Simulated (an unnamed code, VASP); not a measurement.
**GaN: VASP beside the unnamed code**

INCAR

```
PREC = Accurate
ENCUT = 520
EDIFF = 1E-6
ISMEAR = 0
SIGMA = 0.04
LREAL = False
LASPH = True
NELM = 120
ALGO = Normal
ISIF = 2
LWAVE = False
LCHARG = True
LDIPOL = True
IDIPOL = 3
DIPOL = 0.5 0.5 0.652
LELF = True
LVHAR = True
LVACPOTAV = True
NBANDS = 16
GGA_COMPAT = False
NELMDL = -8
```

KPOINTS

```
Automatic mesh
0
Gamma
  12 12 1
```

Contents of POSCAR:

```
GaN
1.0
    3.1696752300      0.0000000000      0.0000000000
   -1.5848376150      2.7450192710      0.0000000000
    0.0000000000      0.0000000000     21.2000000000
Ga N
1 1
Direct
    0.3333333333      0.6666666667      0.6518474505
    0.0000000000      0.0000000000      0.6525333348
```

Input for the unnamed code:

```yaml
crystal:
  lattice:
    - [3.16967523, 0.0, 0.0]
    - [-1.584837615, 2.745019271, 0.0]
    - [0.0, 0.0, 21.2]
  atoms:
    - { symbol: Ga, position: [0.3333333333, 0.6666666667, 0.6518474505] }
    - { symbol: "N", position: [0.0, 0.0, 0.6525333348] }
basis:
  ecutwfc: 420
kpoints:
  mp_grid: { grid: [12, 12, 1] }
hamiltonian:
  xc: lda
  pseudopotentials: { kind: paw, paw: { folder: soft_1 } }
scf:
  occupations: { method: gaussian, width: 0.04 }
  n_extra_bands: 6
  max_iter: 160
output:
  forces: true
  eigenvalues: true
  write_density: true
  write_potential: true
  elf: true
  volumetric_format: npy
efield:
  axis: 3
  dipole_correction: true
```

Alike in both runs: task single point; functional LDA; k mesh 12 × 12 × 1; occupations gaussian, width 0.04 eV; no spin polarisation.

```csv
,VASP,unnamed code
version,VASP 6.6.1,unnamed code
potentials or method,"VASP PAW LDA potentials, release 64 (Ga_d, N), cutoff 520 eV","scalar-relativistic, plane waves, PAW"
valence electrons in the cell,18,18
```

```tsv
	VASP	unnamed code	unnamed code less VASP
gap on the k mesh at the Fermi level (eV)	2.38	2.37	-0.007
least direct gap on the mesh (eV)	2.63	2.63	-0.004
rms of the force components (eV/Å)	0.035	0.036	+0.0008
```

LDA's correlation is that of Perdew and Zunger in VASP and of Perdew and Wang (1992) in the unnamed code. Atom by atom the forces differ by 0.001 eV/Å (rms over components). The unnamed code's warnings: xc potential rough in thin density.

How long it took:

- unnamed code: 2.3 s of wall time on 2 threads of an Intel Xeon Platinum 8488C (Sapphire Rapids), started by `dft run input.yaml --threads 2 --pin off --max-ram 5120MiB --backend cpu --events-out ev --progress --plain --runs-dir out`.

Each time is that of a single run on a host shared with other jobs, which can slow it. A time includes anything else that the run computed. The unnamed code was a development build.
